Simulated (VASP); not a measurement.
# Zr3TiN4 (Pm-3m) in VASP: single point with PBE

Aim: the single point of Zr3TiN4 with PBE.

Program: VASP 6.6.1. These are calculated values, not measurements. Logs are shortened: lines on timing, memory, paths and dates and some standing lists are left out, and cuts for length are marked.

## (1) The cell of the first run

The structure is cubic, space group Pm-3m (No. 221). The conventional cell has a = 4.527 Å, b = 4.527 Å, c = 4.527 Å, α = 90.00°, β = 90.00°, γ = 90.00°. Zr (site symmetry 4/mmm) has 6 N at 2.26 Å within 3.0 Å. Within 3.0 Å of Ti (site symmetry m-3m) lie 6 N at 2.26 Å. N (site symmetry 4/mmm) has 4 Zr at 2.26 Å and 2 Ti at 2.26 Å within 3.0 Å. Within 3.0 Å of N (site symmetry m-3m) lie 6 Zr at 2.26 Å.

## (2) Single point, PBE

The input, POSCAR:

```
Zr3TiN4
1.0
    4.5272824000      0.0000000000      0.0000000000
    0.0000000000      4.5272824000      0.0000000000
    0.0000000000      0.0000000000      4.5272824000
Zr Ti N
3 1 4
Direct
    0.0000000000      0.0000000000      0.5000000000
    0.5000000000      0.0000000000      0.0000000000
    0.0000000000      0.5000000000      0.0000000000
    0.5000000000      0.5000000000      0.5000000000
    0.5000000000      0.5000000000      0.0000000000
    0.0000000000      0.5000000000      0.5000000000
    0.5000000000      0.0000000000      0.5000000000
    0.0000000000      0.0000000000      0.0000000000
```

The input, INCAR.step1:

```
SYSTEM = Zr3TiN4
ALGO = Normal
EDIFF = 1E-6
ENCUT = 520
GGA = PE
ISIF = 2
ISMEAR = 0
LASPH = .True.
LCHARG = .True.
LMAXMIX = 4
LREAL = .False.
LWAVE = .False.
NBANDS = 44
NELM = 60
PREC = Accurate
SIGMA = 0.1
```

The input, KPOINTS.step1:

```
k-points
0
Gamma
  8 8 8
  0 0 0
```

The input, INCAR.step2:

```
SYSTEM = Zr3TiN4
ALGO = Normal
EDIFF = 1E-6
ENCUT = 520
GGA = PE
ICHARG = 11
ISIF = 2
ISMEAR = -5
LASPH = .True.
LCHARG = .False.
LMAXMIX = 4
LORBIT = 10
LREAL = .False.
LWAVE = .False.
NBANDS = 44
NEDOS = 1001
NELM = 60
PREC = Accurate
SIGMA = 0.1
```

The input, KPOINTS.step2:

```
k-points
0
Gamma
  12 12 12
  0 0 0
```

Potentials or basis: VASP PAW PBE potentials, release 64 (Zr_sv, Ti_sv, N).

On the command line:

```
$ cat potpaw_PBE.64/Zr_sv/POTCAR potpaw_PBE.64/Ti_sv/POTCAR potpaw_PBE.64/N/POTCAR > POTCAR
$ cp INCAR.step1 INCAR
$ cp KPOINTS.step1 KPOINTS
$ mpirun -np 1 vasp_std > vasp.out
$ cp INCAR.step2 INCAR
$ cp KPOINTS.step2 KPOINTS
$ mpirun -np 1 vasp_std > vasp.out
```

OUTCAR:

```text
SYSTEM = Zr3TiN4
   EDIFF = 1E-6
   ENCUT = 520
   GGA = PE
   ICHARG = 11
   ISIF = 2
   ISMEAR = -5
   LASPH = .True.
   LORBIT = 10
   LREAL = .False.
   NELM = 60
   PREC = Accurate

 ion  position               nearest neighbor table
   1  0.000  0.000  0.500-   6 2.26   7 2.26   8 2.26   8 2.26   6 2.26   7 2.26   2 3.20   3 3.20
                             2 3.20   3 3.20   4 3.20   3 3.20   3 3.20   2 3.20   4 3.20   4 3.20
   2  0.500  0.000  0.000-   5 2.26   7 2.26   8 2.26   7 2.26   5 2.26   8 2.26   1 3.20   4 3.20
                             1 3.20   3 3.20   4 3.20   3 3.20   4 3.20   1 3.20   3 3.20   4 3.20
   3  0.000  0.500  0.000-   5 2.26   6 2.26   8 2.26   6 2.26   8 2.26   5 2.26   1 3.20   4 3.20
                             1 3.20   1 3.20   2 3.20   2 3.20   1 3.20   2 3.20   4 3.20   4 3.20
   4  0.500  0.500  0.500-   5 2.26   6 2.26   7 2.26   5 2.26   7 2.26   6 2.26   2 3.20   3 3.20
                             1 3.20   1 3.20   2 3.20   2 3.20   2 3.20   1 3.20   3 3.20   3 3.20
   5  0.500  0.500  0.000-   2 2.26   3 2.26   4 2.26   4 2.26   2 2.26   3 2.26
   6  0.000  0.500  0.500-   1 2.26   3 2.26   4 2.26   3 2.26   1 2.26   4 2.26
   7  0.500  0.000  0.500-   1 2.26   2 2.26   4 2.26   2 2.26   4 2.26   1 2.26
   8  0.000  0.000  0.000-   1 2.26   2 2.26   3 2.26   1 2.26   3 2.26   2 2.26

  LATTYP: Found a simple cubic cell.
 ALAT       =     4.5272824000

  Lattice vectors:

 A1 = (   4.5272824000,   0.0000000000,   0.0000000000)
 A2 = (   0.0000000000,   4.5272824000,   0.0000000000)
 A3 = (   0.0000000000,   0.0000000000,   4.5272824000)

Analysis of symmetry for initial positions (statically):
=====================================================================
 Subroutine PRICEL returns:
 Original cell was already a primitive cell.

 Routine SETGRP: Setting up the symmetry group for a
 simple cubic supercell.

 Subroutine GETGRP returns: Found 48 space group operations
 (whereof 48 operations were pure point group operations)
 out of a pool of 48 trial point group operations.

The static configuration has the point symmetry O_h .

Analysis of symmetry for dynamics (positions and initial velocities):
=====================================================================
 Subroutine PRICEL returns:
 Original cell was already a primitive cell.

 Routine SETGRP: Setting up the symmetry group for a
 simple cubic supercell.

 Subroutine GETGRP returns: Found 48 space group operations
 (whereof 48 operations were pure point group operations)
 out of a pool of 48 trial point group operations.

The dynamic configuration has the point symmetry O_h .

[... 134 lines left out ...]
  Fermi-wavevector in a.u.,A,eV,Ry     =   1.475956  2.789153 29.639578  2.178448
  Thomas-Fermi vector in A             =   2.590542
   LORBIT       =     10    0 simple, 1 ext, 2 COOP (PROOUT), +10 PAW based schemes
   GGA     = PE    functional components
   LHFCALC =     F    Hartree Fock is set to
   AEXX    =    0.0000 exact exchange contribution
   IVDW    =     0    specifies the selected vdW correction
   LEPSILON=     F    determine dielectric tensor
   LRPA    =     F    only Hartree local field effects (RPA)
 non-spin polarized calculation
 Fermi weights with tetrahedron method with Bloechl corrections
  energy-cutoff  :      520.00
  volume of cell :       92.79
 maximum number of plane-waves:      2522
 NGX is ok and might be reduce to    36

 number of electron      68.0000008 magnetization

 Free energy of the ion-electron system (eV)
  ---------------------------------------------------
  ext. energy  EPLUGINS =         0.00000000
  ---------------------------------------------------
  free energy    TOTEN  =       -80.37300783 eV

  energy without entropy =      -80.37300783  energy(sigma->0) =      -80.37300783

 E-fermi :  11.6201     XC(G=0): -12.5218

 val. band max:       11.6830975411   @ k =   0.2500   0.2500   0.0000
 cond. band min:      11.5339691638   @ k =   0.1667   0.1667   0.0000
 fundamental gap:     -0.1491283773
 Fermi energy:        11.6200941079

 k-point     1 :       0.0000    0.0000    0.0000
  band No.  band energies     occupation
      1     -46.3317      2.00000
      2     -37.8396      2.00000
      3     -37.6756      2.00000
      4     -37.6756      2.00000
      5     -22.6076      2.00000
      6     -22.6076      2.00000
[... 1117 lines left out ...]
     43      14.6206      0.00000
     44      15.0938      0.00000

 [... further k-points ...]

------------------------ aborting loop because EDIFF is reached ----------------------------------------

  FORCE on cell =-STRESS in cart. coord.  units (eV):
  Direction    XX          YY          ZZ          XY          YZ          ZX
  --------------------------------------------------------------------------------------
  -------------------------------------------------------------------------------------
  Total        0.1339622      0.1339622      0.1339622     -0.0000000      0.0000000      0.0000000
  in kB        2.3130245      2.3130245      2.3130245     -0.0000000      0.0000000      0.0000000
  external PRESSURE =       2.3130245 kB  Pullay stress =       0.0000000 kB

 VOLUME and BASIS-vectors are now :
 -----------------------------------------------------------------------------
  energy-cutoff  :      520.00
  volume of cell :       92.79
      direct lattice vectors                 reciprocal lattice vectors
     4.527282400  0.000000000  0.000000000     0.220883062  0.000000000  0.000000000
     0.000000000  4.527282400  0.000000000     0.000000000  0.220883062  0.000000000
     0.000000000  0.000000000  4.527282400     0.000000000  0.000000000  0.220883062

 POSITION                                       TOTAL-FORCE (eV/Angst)
 -----------------------------------------------------------------------------------
      0.00000      0.00000      2.26364         0.000000      0.000000      0.000000
      2.26364      0.00000      0.00000         0.000000      0.000000      0.000000
      0.00000      2.26364      0.00000         0.000000      0.000000      0.000000
      2.26364      2.26364      2.26364         0.000000      0.000000      0.000000
      2.26364      2.26364      0.00000         0.000000      0.000000      0.000000
      0.00000      2.26364      2.26364         0.000000      0.000000      0.000000
      2.26364      0.00000      2.26364         0.000000      0.000000      0.000000
      0.00000      0.00000      0.00000         0.000000      0.000000      0.000000
 -----------------------------------------------------------------------------------
    total drift:                                0.000000      0.000000     -0.000000

  FREE ENERGIE OF THE ION-ELECTRON SYSTEM (eV)
  ---------------------------------------------------
  free  energy   TOTEN  =       -80.3730078308 eV

  energy  without entropy=      -80.3730078308  energy(sigma->0) =      -80.37300783

 total charge

# of ion       s       p       d       tot
------------------------------------------
    1        2.168   6.042   1.677   9.887
    2        2.168   6.042   1.677   9.887
    3        2.168   6.042   1.677   9.887
    4        2.147   6.142   1.905  10.194
    5        1.242   2.467   0.000   3.709
    6        1.242   2.467   0.000   3.709
    7        1.242   2.467   0.000   3.709
    8        1.246   2.500   0.000   3.745
--------------------------------------------------
tot         13.622  34.168   6.937  54.727
```

OSZICAR.step1:

```text
N       E                     dE             d eps       ncg     rms          rms(c)
DAV:   1     0.800442196876E+03    0.80044E+03   -0.35414E+04  3080   0.168E+03
DAV:   2     0.986456820530E+01   -0.79058E+03   -0.75848E+03  3276   0.504E+02
DAV:   3    -0.897422149126E+02   -0.99607E+02   -0.97631E+02  4520   0.159E+02
DAV:   4    -0.961897165250E+02   -0.64475E+01   -0.64223E+01  4576   0.368E+01
DAV:   5    -0.965047527107E+02   -0.31504E+00   -0.31484E+00  4508   0.743E+00    0.444E+01
DAV:   6    -0.825102287070E+02    0.13995E+02   -0.11933E+02  4312   0.503E+01    0.232E+01
DAV:   7    -0.823551990376E+02    0.15503E+00   -0.84055E+01  4676   0.437E+01    0.153E+01
DAV:   8    -0.808634591774E+02    0.14917E+01   -0.82750E+00  4392   0.132E+01    0.994E+00
DAV:   9    -0.807701961277E+02    0.93263E-01   -0.80135E+00  4832   0.124E+01    0.612E+00
DAV:  10    -0.803528362013E+02    0.41736E+00   -0.35091E+00  4592   0.824E+00    0.864E-01
DAV:  11    -0.803618075112E+02   -0.89713E-02   -0.73624E-02  4088   0.117E+00    0.569E-01
DAV:  12    -0.803589446916E+02    0.28628E-02   -0.10676E-02  4544   0.504E-01    0.282E-01
DAV:  13    -0.803578791658E+02    0.10655E-02   -0.99386E-03  4916   0.439E-01    0.902E-02
DAV:  14    -0.803577991322E+02    0.80034E-04   -0.83557E-04  4316   0.148E-01    0.208E-02
DAV:  15    -0.803577969285E+02    0.22037E-05   -0.41946E-05  4448   0.321E-02    0.142E-02
DAV:  16    -0.803577950348E+02    0.18937E-05   -0.25029E-05  4120   0.223E-02    0.652E-03
DAV:  17    -0.803577950396E+02   -0.47694E-08   -0.14108E-06  2588   0.691E-03
   1 F= -.80357795E+02 E0= -.80347274E+02  d E =-.210429E-01
```

Wall time 6.4 min (1 thread of Intel Xeon Platinum 8259CL at 2.50GHz (Skylake/Cascade Lake), shared host); peak memory 0.41 GiB.

Results:

* Valence electrons inside the program's atomic spheres: Zr 9.89; Ti 10.19; N 3.71, 3.75 (each value once)

Levels at points of the mesh, in eV from the Fermi level:
| k point | band 30 | band 31 | band 32 | band 33 | band 34 | band 35 | band 36 | band 37 | band 38 | band 39 |
| --- | --- | --- | --- | --- | --- | --- | --- | --- | --- | --- |
| (0.00, 0.00, 0.00) | -2.90 | -2.90 | -2.90 | -2.47 | -2.47 | -2.47 | -0.44 | -0.44 | -0.44 | 0.91 |
| (0.50, 0.00, 0.00) | -3.28 | -3.24 | -3.24 | -2.23 | -1.94 | 0.59 | 0.59 | 1.12 | 1.30 | 1.30 |
| (0.50, 0.50, 0.00) | -4.70 | -4.38 | -4.38 | 0.72 | 0.72 | 1.32 | 1.66 | 1.84 | 1.88 | 1.88 |
| (0.50, 0.50, 0.50) | -5.68 | -5.02 | -5.02 | 1.33 | 1.33 | 1.33 | 3.15 | 3.15 | 3.28 | 3.28 |
